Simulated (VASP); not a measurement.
# SnSe2 (P-3m1) in VASP: a series of runs

The runs below take SnSe2 through G0W0 quasiparticle levels, with LDA, PBE.

Everything below comes from runs of VASP 6.6.1. Logs are shortened: lines on timing, memory, paths and dates and some standing lists are left out, and cuts for length are marked.

## (1) The cell of the first run

It takes space group P-3m1 (No. 164, trigonal). Conventional cell: a = 3.825 Å, b = 3.825 Å, c = 6.227 Å, α = 90.00°, β = 90.00°, γ = 120.00°. Within 3.6 Å of Sn (site symmetry -3m) lie 6 Se at 2.71 Å. Within 3.6 Å of Se (site symmetry 3m) lie 3 Sn at 2.71 Å.

## (2) G0W0 quasiparticle levels, LDA

Input file POSCAR:

```
SnSe2
1.0
    3.8251638350      0.0000000000      0.0000000000
   -1.9125819175      3.3126890547      0.0000000000
    0.0000000000      0.0000000000      6.2270561801
Sn Se
1 2
Direct
    0.0000000000      0.0000000000      0.0000000000
    0.3333333333      0.6666666667      0.2530760414
    0.6666666667      0.3333333333      0.7469239586
```

Input file INCAR.step1:

```
PREC = Accurate ; ENCUT = 500
EDIFF = 1E-8 ; ISMEAR = 0
SIGMA = 0.01 ; LREAL = F
LASPH = T ; NELM = 80
ALGO = Normal ; LWAVE = T
LCHARG = F
```

Input file INCAR.step2:

```
PREC = Accurate ; ENCUT = 500
EDIFF = 1E-8 ; ISMEAR = 0
SIGMA = 0.01 ; LREAL = F
LASPH = T ; NELM = 1
ALGO = Exact ; LWAVE = T
LCHARG = F ; NBANDS = 58
LOPTICS = T ; ISTART = 1
```

Input file INCAR.step3:

```
PREC = Accurate ; ENCUT = 500
EDIFF = 1E-8 ; ISMEAR = 0
SIGMA = 0.01 ; LREAL = F
LASPH = T ; ALGO = EVGW0
LWAVE = F ; LCHARG = F
NELMGW = 1 ; NBANDS = 58
ENCUTGW = 60.0 ; NOMEGA = 48
PRECFOCK = Fast ; ISTART = 1
NBANDSGW = 21
```

Input file KPOINTS:

```
regular mesh
0
Gamma
  3 3 2
```

Potentials or basis: VASP PAW LDA potentials, release 64 (Sn_d_GW, Se_GW).

Command:

```bash
> cat potpaw_LDA.64/Sn_d_GW/POTCAR potpaw_LDA.64/Se_GW/POTCAR > POTCAR
> cp INCAR.step1 INCAR
> mpirun -np 1 vasp_std > vasp.out
> cp INCAR.step2 INCAR
> mpirun -np 1 vasp_std > vasp.out
> cp INCAR.step3 INCAR
> mpirun -np 1 vasp_std > vasp.out
```

OUTCAR:

```text
PREC = Accurate
   ENCUT = 500
   EDIFF = 1E-8
   ISMEAR = 0
   LREAL = F
   LASPH = T
   NELMGW = 1
   ENCUTGW = 60.0
   PRECFOCK = Fast
   ISTART = 1

 ion  position               nearest neighbor table
   1  0.000  0.000  0.000-   2 2.71   3 2.71   2 2.71   3 2.71   3 2.71   2 2.71
   2  0.333  0.667  0.253-   1 2.71   1 2.71   1 2.71
   3  0.667  0.333  0.747-   1 2.71   1 2.71   1 2.71

  LATTYP: Found a hexagonal cell.
 ALAT       =     3.8251638350
 C/A-ratio  =     1.6279188157

  Lattice vectors:

 A1 = (   3.8251638350,   0.0000000000,   0.0000000000)
 A2 = (  -1.9125819175,   3.3126890547,   0.0000000000)
 A3 = (   0.0000000000,   0.0000000000,   6.2270561801)

Analysis of symmetry for initial positions (statically):
=====================================================================
 Subroutine PRICEL returns:
 Original cell was already a primitive cell.

 Routine SETGRP: Setting up the symmetry group for a
 hexagonal supercell.

 Subroutine GETGRP returns: Found 12 space group operations
 (whereof 12 operations were pure point group operations)
 out of a pool of 24 trial point group operations.

The static configuration has the point symmetry D_3d.

Analysis of symmetry for dynamics (positions and initial velocities):
=====================================================================
 Subroutine PRICEL returns:
 Original cell was already a primitive cell.

 Routine SETGRP: Setting up the symmetry group for a
 hexagonal supercell.

 Subroutine GETGRP returns: Found 12 space group operations
 (whereof 12 operations were pure point group operations)
 out of a pool of 24 trial point group operations.

The dynamic configuration has the point symmetry D_3d.

 Subroutine INISYM returns: Found 12 space group operations
 (whereof 12 operations are pure point group operations),
 and found     1 'primitive' translations

----------------------------------------------------------------------------------------

                                     Primitive cell

  volume of cell :      78.9066

  direct lattice vectors                    reciprocal lattice vectors
     3.825163835  0.000000000  0.000000000     0.261426711  0.150934782  0.000000000
    -1.912581918  3.312689055  0.000000000     0.000000000  0.301869564  0.000000000
     0.000000000  0.000000000  6.227056180     0.000000000  0.000000000  0.160589526
[... 35 lines left out ...]

 Subroutine IBZKPT returns following result:
 ===========================================

 Found      6 irreducible k-points:

 Following reciprocal coordinates:
            Coordinates               Weight
  0.000000  0.000000  0.000000      1.000000
  0.333333 -0.000000  0.000000      6.000000
  0.333333  0.333333  0.000000      2.000000
  0.000000  0.000000  0.500000      1.000000
  0.333333 -0.000000  0.500000      6.000000
  0.333333  0.333333  0.500000      2.000000
   k-points           NKPTS =      6   k-points in BZ     NKDIM =     18   number of bands    NBANDS=     58
   number of dos      NEDOS =    301   number of ions     NIONS =      3
   total plane-waves  NPLWV =  37632
   dimension x,y,z NGX =    28 NGY =   28 NGZ =   48
   dimension x,y,z NGXF=    56 NGYF=   56 NGZF=   96
   ions per type =               1   2
   NGX,Y,Z   is equivalent  to a cutoff of  12.17, 12.17, 12.81 a.u.
   NGXF,Y,Z  is equivalent  to a cutoff of  24.34, 24.34, 25.63 a.u.
 SYSTEM =  unknown system
   PREC   = accura    normal or accurate (medium, high low for compatibility)
   ISTART =      1    job   : 0-new  1-cont  2-samecut
   ICHARG =      0    charge: 1-file 2-atom 10-const
   ISPIN  =      1    spin polarized calculation?
   LNONCOLLINEAR =      F non collinear calculations
   LSORBIT =      F    spin-orbit coupling
   LASPH  =      T    aspherical Exc in radial PAW
   ENCUT  =  500.0 eV  36.75 Ry    6.06 a.u.   6.97  6.97 11.35*2*pi/ulx,y,z
   NELM   =     60;   NELMIN=  2; NELMDL=  0     # of ELM steps
   EDIFF  = 0.1E-07   stopping-criterion for ELM
   LREAL  =      F    real-space projection
   EDIFFG = 0.1E-06   stopping-criterion for IOM
   NSW    =      0    number of steps for IOM
   IBRION =     -1    ionic relax: 0-MD 1-quasi-New 2-CG
   NFREE  =      0    steps in history (QN), initial steepest desc. (CG)
   ISIF   =      0    stress and relaxation
   ISYM   =      3    0-nonsym 1-usesym 2-fastsym
   POTIM  = 0.5000    time-step for ionic-motion
   TEBEG  =    0.0;   TEEND  =   0.0 temperature during run
   PSTRESS=    0.0 pullay stress
   NELECT =      26.0000    total number of electrons
   NUPDOWN=      -1.0000    fix difference up-down
   EMIN   =  10.00;   EMAX   =-10.00  energy-range for DOS
   EFERMI =   0.00;   METHOD = LEGACY
   ISMEAR =     0;   SIGMA  =   0.01  broadening in eV -4-tet -1-fermi 0-gaus
   EFERMI_NEDOS =   21; number of points for ismear=-14 and -15
   IALGO  =     38    algorithm
   IMIX   =      4    mixing-type and parameters
     AMIX     =   0.40;   BMIX     =  1.00
     AMIX_MAG =   1.60;   BMIX_MAG =  1.00
  volume/ion in A,a.u.               =      26.30       177.50
  Fermi-wavevector in a.u.,A,eV,Ry     =   1.130737  2.136782 17.395936  1.278565
  Thomas-Fermi vector in A             =   2.267434
   LORBIT       =      0    0 simple, 1 ext, 2 COOP (PROOUT), +10 PAW based schemes
   GGA     = CA    functional components
   LHFCALC =     T    Hartree Fock is set to
   PRECFOCK=fast      Normal, Fast or Accurate (Low or Medium for compatibility)
   ENCUT4O =  -1.0   cutoff for four orbital integrals eV
   NKREDX  =     1    reduce k-point grid by
   NKREDY  =     1    reduce k-point grid by
   NKREDZ  =     1    reduce k-point grid by
   AEXX    =    1.0000 exact exchange contribution
   HFSCREEN=    0.0000 screening length (either q_TF or 0.3 A-1)
   HFSCREENC=   0.0000 screening length for correlation (either q_TF or 0.3 A-1)
   ENCUTFOCK=  -1.0 apply spherical cutoff to Coloumb kernel
   IVDW    =     0    specifies the selected vdW correction
   LEPSILON=     F    determine dielectric tensor
   LRPA    =     F    only Hartree local field effects (RPA)
   LRPAFORCE           =     F    calculate RPA forces
   ENCUTGW             =  60.0    cutoff for response function in eV
   ENCUTGWSOFT         =  48.0    soft cutoff for Coulomb kernel in GW response function in eV
   ENCUTLF             =  -1.0    cutoff for local field effects
   NELMGW              =     1    number of iterations in solving QP/BSE equation
   NELMHF              =     1    number of iterations in the inner HF iteration
   NKREDLFX            =     1    NKREDLFY  =   1   NKREDLFZ  =   1
 non-spin polarized calculation
 Gauss-broadening in eV      SIGMA  =   0.01
  energy-cutoff  :      500.00
  volume of cell :       78.91
 maximum number of plane-waves:      2016
 NGX is ok and might be reduce to    28
  NGX = 16; NGY = 16; NGZ = 28
   NGX = 13   NGY = 13   NGZ = 23
 maximum number of plane-waves:        97
 NGX is ok and might be reduce to    10

 QP shifts <psi_nk| G(iteration)W_0 |psi_nk>: iteration 1
 for sc-GW calculations column KS-energies equals QP-energies in previous step
 and V_xc(KS)=  KS-energies - (<T + V_ion + V_H > + <T+V_H+V_ion>^1  + <V_x>^1)

 k-point   1 :       0.0000    0.0000    0.0000
  band No.  KS-energies  QP-energies   sigma(KS)   V_xc(KS)     V^pw_x(r,r')   Z            occupation Imag(sigma)

      1     -18.1184     -20.1419     -20.3677     -17.4568     -27.1251       0.6952       2.0000       0.4141
      2     -18.1184     -20.1419     -20.3677     -17.4568     -27.1251       0.6952       2.0000       0.4141
      3     -18.0974     -20.0525     -20.2687     -17.4222     -26.9777       0.6869       2.0000       0.3399
      4     -18.0762     -20.0552     -20.3137     -17.4521     -27.0148       0.6915       2.0000       0.3452
      5     -18.0762     -20.0552     -20.3137     -17.4521     -27.0148       0.6915       2.0000       0.3452
      6     -10.7062     -10.2796     -11.7076     -12.2975     -19.6051       0.7232       2.0000       1.6961
[... 138 lines left out ...]
     20      12.1347      12.9271      -8.8477      -9.8934      -4.3085       0.7578       0.0000      -0.2758
     21      12.1568      12.9365      -8.7279      -9.7419      -4.1781       0.7688       0.0000      -0.2894
```

OUTCAR.step2:

```text
PREC = Accurate
   ENCUT = 500
   EDIFF = 1E-8
   ISMEAR = 0
   LREAL = F
[... 707 lines left out ...]
     0.00000    31.87207    31.87207    31.29167    -0.00000     0.00000    -0.00000
     0.68244    36.76193    36.76193    52.07783    -0.00000     0.00000    -0.00000
     1.36488    22.35776    22.35776    -8.48318    -0.00000     0.00000    -0.00000
     2.04732     8.07450     8.07450     5.34511     0.00000    -0.00000    -0.00000
     2.72976    34.05589    34.05589     9.40241     0.00000    -0.00000    -0.00000
     3.41220     8.06012     8.06012     7.44766    -0.00000    -0.00000     0.00000
[... 92 lines left out ...]
    66.87907     0.86943     0.86943     0.88547     0.00000     0.00000    -0.00000
    67.56151     0.87312     0.87312     0.88885     0.00000     0.00000    -0.00000
```

It took 2.4 min on 1 thread of Intel Xeon Platinum 8488C (Sapphire Rapids), shared host; peak memory 0.95 GiB.

What came out:

```yaml
Quasiparticle_gap: 1.55 eV
Least_direct_quasiparticle_gap: 1.55 eV
Band_gap_of_the_starting_levels_on_the_mesh: 0.89 eV
Least_direct_gap_of_the_starting_levels_on_the_mesh: 0.90 eV
```

Caveat: the k points lie up to 0.63 Å⁻¹ apart; bands, screening cutoff and mesh are small and nothing is extrapolated, so the quasiparticle values aren't converged; spin-orbit coupling is left out, which moves the levels of the heavy elements.

## (3) G0W0 quasiparticle levels, PBE

POSCAR is that of step 2.

Input file INCAR.step1:

```
PREC     = Accurate       # precision mode
ENCUT    = 500            # plane-wave cutoff, eV
EDIFF    = 1E-8           # SCF threshold, eV
ISMEAR   = 0              # smearing method
SIGMA    = 0.01           # smearing width, eV
LREAL    = F              # projectors in reciprocal space
LASPH    = T              # aspherical terms in the spheres
NELM     = 100            # most SCF steps
ALGO     = Normal         # electronic algorithm
LWAVE    = T              # write WAVECAR
LCHARG   = F              # write CHGCAR
GGA      = PE             # functional
```

Input file INCAR.step2:

```
PREC     = Accurate       # precision mode
ENCUT    = 500            # plane-wave cutoff, eV
EDIFF    = 1E-8           # SCF threshold, eV
ISMEAR   = 0              # smearing method
SIGMA    = 0.01           # smearing width, eV
LREAL    = F              # projectors in reciprocal space
LASPH    = T              # aspherical terms in the spheres
NELM     = 1              # most SCF steps
ALGO     = Exact          # electronic algorithm
LWAVE    = T              # write WAVECAR
LCHARG   = F              # write CHGCAR
GGA      = PE             # functional
NBANDS   = 117            # bands
LOPTICS  = T              # frequency-dependent dielectric function
ISTART   = 1
```

Input file INCAR.step3:

```
PREC     = Accurate       # precision mode
ENCUT    = 500            # plane-wave cutoff, eV
EDIFF    = 1E-8           # SCF threshold, eV
ISMEAR   = 0              # smearing method
SIGMA    = 0.01           # smearing width, eV
LREAL    = F              # projectors in reciprocal space
LASPH    = T              # aspherical terms in the spheres
ALGO     = EVGW0          # electronic algorithm
LWAVE    = F              # write WAVECAR
LCHARG   = F              # write CHGCAR
GGA      = PE             # functional
NELMGW   = 1            
NBANDS   = 117            # bands
ENCUTGW  = 150.0          # cutoff of the response function
NOMEGA   = 48             # frequency points
PRECFOCK = Fast         
ISTART   = 1            
NBANDSGW = 21
```

Input file KPOINTS:

```
regular mesh
0
Gamma
  6 6 4
```

Potentials or basis: VASP PAW PBE potentials, release 64 (Sn_d_GW, Se_GW).

Command:

```bash
> cat potpaw_PBE.64/Sn_d_GW/POTCAR potpaw_PBE.64/Se_GW/POTCAR > POTCAR
> cp INCAR.step1 INCAR
> mpirun -np 1 vasp_std > vasp.out
> cp INCAR.step2 INCAR
> mpirun -np 1 vasp_std > vasp.out
> cp INCAR.step3 INCAR
> mpirun -np 1 vasp_std > vasp.out
```

OUTCAR:

```text
PREC = Accurate
   ENCUT = 500
   EDIFF = 1E-8
   ISMEAR = 0
   LREAL = F
   LASPH = T
   GGA = PE
   NELMGW = 1
   ENCUTGW = 150.0
   PRECFOCK = Fast
   ISTART = 1

 ion  position               nearest neighbor table
   1  0.000  0.000  0.000-   2 2.71   3 2.71   2 2.71   3 2.71   3 2.71   2 2.71
   2  0.333  0.667  0.253-   1 2.71   1 2.71   1 2.71
   3  0.667  0.333  0.747-   1 2.71   1 2.71   1 2.71

  LATTYP: Found a hexagonal cell.
 ALAT       =     3.8251638350
 C/A-ratio  =     1.6279188157

  Lattice vectors:

 A1 = (   3.8251638350,   0.0000000000,   0.0000000000)
 A2 = (  -1.9125819175,   3.3126890547,   0.0000000000)
 A3 = (   0.0000000000,   0.0000000000,   6.2270561801)

Analysis of symmetry for initial positions (statically):
=====================================================================
 Subroutine PRICEL returns:
 Original cell was already a primitive cell.

 Routine SETGRP: Setting up the symmetry group for a
 hexagonal supercell.

 Subroutine GETGRP returns: Found 12 space group operations
 (whereof 12 operations were pure point group operations)
 out of a pool of 24 trial point group operations.

The static configuration has the point symmetry D_3d.

Analysis of symmetry for dynamics (positions and initial velocities):
=====================================================================
 Subroutine PRICEL returns:
 Original cell was already a primitive cell.

 Routine SETGRP: Setting up the symmetry group for a
 hexagonal supercell.

 Subroutine GETGRP returns: Found 12 space group operations
 (whereof 12 operations were pure point group operations)
 out of a pool of 24 trial point group operations.

The dynamic configuration has the point symmetry D_3d.

 Subroutine INISYM returns: Found 12 space group operations
 (whereof 12 operations are pure point group operations),
 and found     1 'primitive' translations

----------------------------------------------------------------------------------------
[... 86 lines left out ...]
   ISTART =      1    job   : 0-new  1-cont  2-samecut
   ICHARG =      0    charge: 1-file 2-atom 10-const
   ISPIN  =      1    spin polarized calculation?
   LNONCOLLINEAR =      F non collinear calculations
   LSORBIT =      F    spin-orbit coupling
   LASPH  =      T    aspherical Exc in radial PAW
   ENCUT  =  500.0 eV  36.75 Ry    6.06 a.u.   6.97  6.97 11.35*2*pi/ulx,y,z
   NELM   =     60;   NELMIN=  2; NELMDL=  0     # of ELM steps
   EDIFF  = 0.1E-07   stopping-criterion for ELM
   LREAL  =      F    real-space projection
   EDIFFG = 0.1E-06   stopping-criterion for IOM
   NSW    =      0    number of steps for IOM
   IBRION =     -1    ionic relax: 0-MD 1-quasi-New 2-CG
   NFREE  =      0    steps in history (QN), initial steepest desc. (CG)
   ISIF   =      0    stress and relaxation
   ISYM   =      3    0-nonsym 1-usesym 2-fastsym
   POTIM  = 0.5000    time-step for ionic-motion
   TEBEG  =    0.0;   TEEND  =   0.0 temperature during run
   PSTRESS=    0.0 pullay stress
   NELECT =      26.0000    total number of electrons
   NUPDOWN=      -1.0000    fix difference up-down
   EMIN   =  10.00;   EMAX   =-10.00  energy-range for DOS
   EFERMI =   0.00;   METHOD = LEGACY
   ISMEAR =     0;   SIGMA  =   0.01  broadening in eV -4-tet -1-fermi 0-gaus
   EFERMI_NEDOS =   21; number of points for ismear=-14 and -15
   IALGO  =     38    algorithm
   IMIX   =      4    mixing-type and parameters
     AMIX     =   0.40;   BMIX     =  1.00
     AMIX_MAG =   1.60;   BMIX_MAG =  1.00
  volume/ion in A,a.u.               =      26.30       177.50
  Fermi-wavevector in a.u.,A,eV,Ry     =   1.130737  2.136782 17.395936  1.278565
  Thomas-Fermi vector in A             =   2.267434
   LORBIT       =      0    0 simple, 1 ext, 2 COOP (PROOUT), +10 PAW based schemes
   GGA     = PE    functional components
   LHFCALC =     T    Hartree Fock is set to
   PRECFOCK=fast      Normal, Fast or Accurate (Low or Medium for compatibility)
   ENCUT4O =  -1.0   cutoff for four orbital integrals eV
   NKREDX  =     1    reduce k-point grid by
   NKREDY  =     1    reduce k-point grid by
   NKREDZ  =     1    reduce k-point grid by
   AEXX    =    1.0000 exact exchange contribution
   HFSCREEN=    0.0000 screening length (either q_TF or 0.3 A-1)
   HFSCREENC=   0.0000 screening length for correlation (either q_TF or 0.3 A-1)
   ENCUTFOCK=  -1.0 apply spherical cutoff to Coloumb kernel
   IVDW    =     0    specifies the selected vdW correction
   LEPSILON=     F    determine dielectric tensor
   LRPA    =     F    only Hartree local field effects (RPA)
   LRPAFORCE           =     F    calculate RPA forces
   ENCUTGW             = 150.0    cutoff for response function in eV
   ENCUTGWSOFT         = 120.0    soft cutoff for Coulomb kernel in GW response function in eV
   ENCUTLF             =  -1.0    cutoff for local field effects
   NELMGW              =     1    number of iterations in solving QP/BSE equation
   NELMHF              =     1    number of iterations in the inner HF iteration
   NKREDLFX            =     1    NKREDLFY  =   1   NKREDLFZ  =   1
 non-spin polarized calculation
 Gauss-broadening in eV      SIGMA  =   0.01
  energy-cutoff  :      500.00
  volume of cell :       78.91
 maximum number of plane-waves:      2020
  NGX = 16; NGY = 16; NGZ = 28
   NGX = 13   NGY = 13   NGZ = 23
 maximum number of plane-waves:       342

 QP shifts <psi_nk| G(iteration)W_0 |psi_nk>: iteration 1
 for sc-GW calculations column KS-energies equals QP-energies in previous step
 and V_xc(KS)=  KS-energies - (<T + V_ion + V_H > + <T+V_H+V_ion>^1  + <V_x>^1)

 k-point   1 :       0.0000    0.0000    0.0000
  band No.  KS-energies  QP-energies   sigma(KS)   V_xc(KS)     V^pw_x(r,r')   Z            occupation Imag(sigma)

      1     -18.1162     -20.4318     -20.7952     -17.4841     -27.1312       0.6994       2.0000       0.3801
      2     -18.1162     -20.4318     -20.7952     -17.4841     -27.1312       0.6994       2.0000       0.3801
      3     -18.0811     -20.3654     -20.7607     -17.4649     -27.0236       0.6931       2.0000       0.3266
      4     -18.0689     -20.3752     -20.7991     -17.4986     -27.0749       0.6988       2.0000       0.3340
      5     -18.0689     -20.3752     -20.7991     -17.4986     -27.0749       0.6988       2.0000       0.3340
      6     -10.6461     -10.7408     -12.2116     -12.0636     -19.6688       0.6402       2.0000       1.4795
[... 588 lines left out ...]
     20      12.2774      12.5405      -9.2276      -9.5719      -4.3028       0.7640       0.0000      -0.2892
     21      12.2774      12.5405      -9.2276      -9.5719      -4.3028       0.7640       0.0000      -0.2892
```

OUTCAR.step2:

```text
PREC = Accurate
   ENCUT = 500
   EDIFF = 1E-8
   ISMEAR = 0
   LREAL = F
[... 1229 lines left out ...]
     0.00000    14.21817    14.21817    12.51229     0.00000     0.00000     0.00000
     1.01206    17.36099    17.36099    16.43507     0.00000     0.00000     0.00000
     2.02413    14.44418    14.44418     9.31667     0.00000    -0.00000     0.00000
     3.03619    20.77417    20.77417     6.69307    -0.00000     0.00000     0.00000
     4.04826     0.35829     0.35829     8.94030    -0.00000     0.00000    -0.00000
     5.06032    -4.30580    -4.30580     6.97833    -0.00000     0.00000     0.00000
[... 92 lines left out ...]
    99.18228     0.93776     0.93776     0.93845     0.00000    -0.00000     0.00000
   100.19434     0.93943     0.93943     0.94010     0.00000    -0.00000    -0.00000
```

Wall time 1.7 h (1 thread of Intel Xeon 8259CL, shared host); peak memory 2.2 GiB.

Results:

* Quasiparticle gap: 1.31 eV
* Least direct quasiparticle gap: 1.76 eV
* Band gap of the starting levels on the mesh: 0.78 eV
* Least direct gap of the starting levels on the mesh: 1.11 eV

Caveat: bands, screening cutoff and mesh are small and nothing is extrapolated, so the quasiparticle values aren't converged; spin-orbit coupling is left out, which moves the levels of the heavy elements.
